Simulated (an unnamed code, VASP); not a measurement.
# One calculation of PbSO, two programs

The input INCAR:

```
SYSTEM = PbSO
PREC = Accurate ; ENCUT = 520
EDIFF = 1E-6 ; ISMEAR = -1
SIGMA = 0.02 ; LREAL = .False.
LASPH = .True. ; NELM = 100
ALGO = Normal ; ISIF = 2
LWAVE = .False. ; LCHARG = .True.
LDIPOL = .True. ; IDIPOL = 3
DIPOL = 0.5 0.5 0.302 ; LELF = .True.
LVHAR = .True. ; LVACPOTAV = .True.
NBANDS = 20
```

KPOINTS

```
Automatic mesh
0
Gamma
  12 12 1
  0 0 0
```

POSCAR

```
PbSO
1.0
    3.4797493297      0.0000000000      0.0000000000
   -1.7398746649      3.0135513183      0.0000000000
    0.0000000000      0.0000000000     29.7806836792
Pb O S
1 1 1
Direct
    0.3333333333      0.6666666667      0.3100114817
    0.6666666667      0.3333333333      0.3469553807
    0.6666666667      0.3333333333      0.2496610811
```

Input for the unnamed code:

```yaml
crystal:
  lattice:
    - [3.4797493297, 0.0, 0.0]
    - [-1.7398746649, 3.0135513183, 0.0]
    - [0.0, 0.0, 29.7806836792]
  atoms:
    - { symbol: Pb, position: [0.3333333333, 0.6666666667, 0.3100114817] }
    - { symbol: O, position: [0.6666666667, 0.3333333333, 0.3469553807] }
    - { symbol: S, position: [0.6666666667, 0.3333333333, 0.2496610811] }
  periodic: [true, true, false]
kpoints:
  mp_grid: { grid: [12, 12, 1] }
  band_path:
    path:
      - [0.0, 0.0, 0.0]
      - [0.5, 0.0, 0.0]
      - [0.3333333333, 0.3333333333, 0.0]
      - [0.0666666667, 0.0666666667, 0.0]
    npoints: 1
hamiltonian:
  xc: lda
scf:
  occupations: { method: fermi_dirac, width: 0.02 }
  n_extra_bands: 4
output:
  forces: true
  stress: true
  eigenvalues: true
  write_density: true
  write_potential: true
  elf: true
  volumetric_format: npy
```

Alike in both runs: task single point; functional LDA; k mesh 12 × 12 × 1; occupations fermi-dirac, width 0.02 eV; no spin polarisation.

```csv
,VASP,unnamed code
version,VASP 6.6.1,unnamed code
potentials or method,"VASP PAW LDA potentials, release 64 (Pb_d, O, S)","plane waves, PAW"
plane-wave cutoff (eV),520,420
valence electrons in the cell,26,26
```

```tsv
	VASP	unnamed code	unnamed code less VASP
rms of the force components (eV/Å)	0.084	0.096	+0.0122
```

LDA's correlation is that of Perdew and Zunger in VASP and of Perdew and Wang (1992) in the unnamed code. Atom by atom the forces differ by 0.020 eV/Å (rms over components). The unnamed code's warnings: xc potential rough in thin density.

Spin-orbit coupling is off throughout.

Cost of the runs:

|  | unnamed code | VASP |
| --- | --- | --- |
| wall time | 4.5 s | not given |
| run on | 4 threads | 1 core |
| processor | Arm Neoverse V1 | Intel Xeon Platinum 8259CL (Skylake/Cascade Lake) |
| launch command | `dft run input.yaml --threads 4 --pin off --max-ram 5529MiB --backend cpu --events-out ev --progress --plain --runs-dir out` | `mpirun -np 1 vasp_std > vasp.out` |

Each run was timed once on a shared host, so it is rough. A run may also have computed things that aren't shown. The unnamed code was a development build.
